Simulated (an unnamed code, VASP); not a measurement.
**One calculation of PbSe2, two programs**

Contents of INCAR:

```
SYSTEM = PbSe2
  PREC = Accurate
  ENCUT = 400
  EDIFF = 1E-8
  ISMEAR = -1
  SIGMA = 0.03
  LREAL = .FALSE.
  LASPH = .TRUE.
  NELM = 120
  ALGO = Normal
  ISIF = 2
  LWAVE = .FALSE.
  LCHARG = .FALSE.
  GGA = PE
  LEFG = .TRUE.
  NBANDS = 20
  GGA_COMPAT = .FALSE.
```

KPOINTS

```
regular mesh
0
G
  9 9 9
  0 0 0
```

The input POSCAR:

```
PbSe2
1.0
    0.0000000000      3.5618365266      3.5618365266
    3.5618365266      0.0000000000      3.5618365266
    3.5618365266      3.5618365266      0.0000000000
Pb Se
1 2
Direct
    0.0000000000      0.0000000000      0.0000000000
    0.2500000000      0.2500000000      0.2500000000
    0.7500000000      0.7500000000      0.7500000000
```

Input for the unnamed code:

```yaml
crystal:
  lattice:
    - [0.0, 3.5618365266, 3.5618365266]
    - [3.5618365266, 0.0, 3.5618365266]
    - [3.5618365266, 3.5618365266, 0.0]
  atoms:
    - { symbol: Pb, position: [0.0, 0.0, 0.0] }
    - { symbol: Se, position: [0.25, 0.25, 0.25] }
    - { symbol: Se, position: [0.75, 0.75, 0.75] }
kpoints:
  mp_grid: { grid: [9, 9, 9] }
  band_path:
    path:
      - [0.0, 0.0, 0.0]
      - [0.5, 0.0, 0.5]
      - [0.625, 0.25, 0.625]
      - [0.375, 0.375, 0.75]
      - [0.0, 0.0, 0.0]
      - [0.5, 0.5, 0.5]
      - [0.5, 0.25, 0.75]
      - [0.5, 0.0, 0.5]
    npoints: 8
scf:
  occupations: { method: fermi_dirac, width: 0.03 }
hamiltonian:
  xc: pbe
  pseudopotentials: { kind: paw }
output:
  forces: true
  stress: true
  eigenvalues: true
  efg: { contact_densities: true }
  populations: true
  bader: true
  dos: { projected: true, de: 0.2, e_range: [-14, 8] }
```

Alike in both runs: task electric field gradients; functional PBE; k mesh 9 × 9 × 9; occupations fermi-dirac, width 0.03 eV; no spin polarisation.

|  | VASP | unnamed code |
| --- | --- | --- |
| version | VASP 6.6.1 | unnamed code |
| potentials or method | VASP PAW PBE potentials, release 64 (Pb_d, Se) | PAW with the unnamed code's default frozen-core files, scalar-relativistic |
| plane-wave cutoff (eV) | 400 | 420 |
| valence electrons in the cell | 26 | 46 |

```csv
,VASP,unnamed code,unnamed code less VASP
pressure (GPa),0.0,0.0,+0.02
```

The functional is the same, so the differences come from potentials, cutoffs and numerics. VASP's potentials hold 26 valence electrons a cell and the unnamed code's 46, so a difference there can come from the potentials and not from the codes.

Neither program's run includes spin-orbit coupling.
